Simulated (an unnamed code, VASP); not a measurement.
**One calculation of In2O3, two programs**

The input POSCAR:

```
In2O3
1.0
    2.6850881739      1.5502363800      4.8534198843
   -2.6850881739      1.5502363800      4.8534198843
    0.0000000000     -3.1004727600      4.8534198843
In O
4 6
Direct
    0.3570704061      0.3570704061      0.3570704061
    0.1429295939      0.1429295939      0.1429295939
    0.6429295939      0.6429295939      0.6429295939
    0.8570704061      0.8570704061      0.8570704061
    0.5465740402      0.9534259598      0.2500000000
    0.2500000000      0.5465740402      0.9534259598
    0.9534259598      0.2500000000      0.5465740402
    0.4534259598      0.0465740402      0.7500000000
    0.7500000000      0.4534259598      0.0465740402
    0.0465740402      0.7500000000      0.4534259598
```

INCAR.step1

```
SYSTEM = In2O3
ALGO = Normal
EDIFF = 1E-4
ENCUT = 520
GGA = PE
ISMEAR = 0
LASPH = .True.
LCHARG = .False.
LREAL = .False.
LWAVE = .True.
NBANDS = 55
NELM = 60
PREC = Accurate
SIGMA = 0.05
```

INCAR.step2

```
SYSTEM = In2O3
ALGO = Normal
EDIFF = 1E-6
ENCUT = 520
ISIF = 2
ISMEAR = 0
ISTART = 1
LASPH = .True.
LCHARG = .False.
LMIXTAU = .True.
LREAL = .False.
LWAVE = .False.
METAGGA = R2SCAN
NBANDS = 55
NELM = 60
PREC = Accurate
SIGMA = 0.05
```

KPOINTS

```
k-points
0
Gamma
  6 6 6
  0 0 0
```

Input for the unnamed code:

```yaml
crystal:
  lattice:
    - [2.6850881739, 1.55023638, 4.8534198843]
    - [-2.6850881739, 1.55023638, 4.8534198843]
    - [0.0, -3.10047276, 4.8534198843]
  atoms:
    - { symbol: In, position: [0.3570704061, 0.3570704061, 0.3570704061] }
    - { symbol: In, position: [0.1429295939, 0.1429295939, 0.1429295939] }
    - { symbol: In, position: [0.6429295939, 0.6429295939, 0.6429295939] }
    - { symbol: In, position: [0.8570704061, 0.8570704061, 0.8570704061] }
    - { symbol: O, position: [0.5465740402, 0.9534259598, 0.25] }
    - { symbol: O, position: [0.25, 0.5465740402, 0.9534259598] }
    - { symbol: O, position: [0.9534259598, 0.25, 0.5465740402] }
    - { symbol: O, position: [0.4534259598, 0.0465740402, 0.75] }
    - { symbol: O, position: [0.75, 0.4534259598, 0.0465740402] }
    - { symbol: O, position: [0.0465740402, 0.75, 0.4534259598] }
basis:
  ecutwfc: 500
kpoints:
  mp_grid: { grid: [6, 6, 6] }
hamiltonian:
  xc: r2scan
scf:
  occupations: { method: gaussian, width: 0.05 }
output:
  forces: true
  stress: true
  eigenvalues: true
```

Change from the starting cell: strain -0.025 along x and y, +0.000 along z, atoms carried along.

Alike in both runs: task single point; functional r2SCAN; k mesh 6 × 6 × 6; occupations gaussian, width 0.05 eV; no spin polarisation.

```csv
,VASP,unnamed code
version,VASP 6.6.1,unnamed code
potentials or method,"VASP PAW PBE potentials, release 64 (In_d, O)","scalar-relativistic, plane waves, PAW"
plane-wave cutoff (eV),520,500
valence electrons in the cell,88,88
```

The unnamed code gave:

* gap on the k mesh at the Fermi level (eV): 2.12
* least direct gap on the mesh (eV): 2.12
* pressure (GPa): 10.9
* traceless stress, the component that is largest in VASP (GPa): -4.35
* rms of the force components (eV/Å): 0.064

Question: Which values does VASP return?

Answer: gap on the k mesh at the Fermi level (eV): 2.14; least direct gap on the mesh (eV): 2.14; pressure (GPa): 12.1; traceless stress, the component that is largest in VASP (GPa): -4.44; rms of the force components (eV/Å): 0.057.

VASP's potentials were made for PBE, not for r2SCAN. Atom by atom the forces differ by 0.008 eV/Å (rms over components). The functional is the same, so the differences come from potentials, cutoffs and numerics.

Cost of the runs:

- unnamed code: 3.9 s of wall time on 2 threads of an AMD EPYC 9R45 (Zen 5), started by `dft run input.yaml --threads 2 --pin off --max-ram 5120MiB --backend cpu --events-out ev --progress --plain --runs-dir out`.

Each run was timed once on a host shared with other jobs, which can slow it. A time includes anything else that the run computed. The unnamed code was a development build.
